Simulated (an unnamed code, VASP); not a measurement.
# PbS in VASP and in the unnamed code

File INCAR:

```
  PREC = Accurate
  ENCUT = 400
  EDIFF = 1E-8
  ISMEAR = -1
  SIGMA = 0.01
  LREAL = False
  LASPH = True
  NELM = 120
  ALGO = Normal
  ISIF = 2
  LWAVE = False
  LCHARG = False
  LEFG = True
  NBANDS = 17
  GGA_COMPAT = False
```

Contents of KPOINTS:

```
regular mesh
0
Gamma
  7 7 7
```

Contents of POSCAR:

```
PbS
1.0
    0.0000000000      2.9650000000      2.9353500000
    2.9650000000      0.0000000000      2.9353500000
    2.9650000000      2.9650000000      0.0000000000
Pb S
1 1
Direct
    0.0000000000      0.0000000000      0.0000000000
    0.5000000000      0.5000000000      0.5000000000
```

Input for the unnamed code:

```yaml
crystal:
  lattice:
    - [0.0, 2.965, 2.93535]
    - [2.965, 0.0, 2.93535]
    - [2.965, 2.965, 0.0]
  atoms:
    - { symbol: Pb, position: [0.0, 0.0, 0.0] }
    - { symbol: S, position: [0.5, 0.5, 0.5] }
kpoints:
  mp_grid: { grid: [7, 7, 7] }
scf:
  occupations: { method: fermi_dirac, width: 0.01 }
hamiltonian:
  xc: lda
  pseudopotentials: { kind: paw }
output:
  forces: true
  stress: true
  eigenvalues: true
  efg: { contact_densities: true }
```

Change from the starting cell: zz strain of -1 %, PAW files.

Alike in both runs: task electric field gradients; functional LDA; k mesh 7 × 7 × 7; occupations fermi-dirac, width 0.01 eV; no spin polarisation.

|  | VASP | unnamed code |
| --- | --- | --- |
| version | VASP 6.6.1 | unnamed code |
| potentials or method | VASP PAW LDA potentials, release 64 (Pb_d, S) | PAW with the unnamed code's default frozen-core files, scalar-relativistic |
| plane-wave cutoff (eV) | 400 | 420 |
| valence electrons in the cell | 20 | 20 |

VASP gave:

| Property | Result |
| --- | --- |
| gap on the k mesh at the Fermi level (eV) | 0.86 |
| pressure (GPa) | -2.0 |
| traceless stress, the component that is largest in VASP (GPa) | 0.85 |
| size of Vzz on the site where it differs most (V/Å²) | 30.2 |

Task: Estimate the unnamed code's values.

Result: gap on the k mesh at the Fermi level (eV): 0.87; pressure (GPa): -2.1; traceless stress, the component that is largest in VASP (GPa): 0.85; size of Vzz on the site where it differs most (V/Å²): 32.2.

LDA's correlation is that of Perdew and Zunger in VASP and of Perdew and Wang (1992) in the unnamed code.

Spin-orbit coupling is off throughout.

Time and hardware:

- unnamed code: 2.3 s of wall time on 1 thread of an Intel Xeon 6975P-C (Granite Rapids), started by `dft run input.yaml --threads 1 --pin off --max-ram 3072MiB --backend cpu --events-out ev --progress --plain --runs-dir out`.

Each time is that of a single run on a shared host, so it is rough. A time includes anything else that the run computed. The unnamed code was a development build.
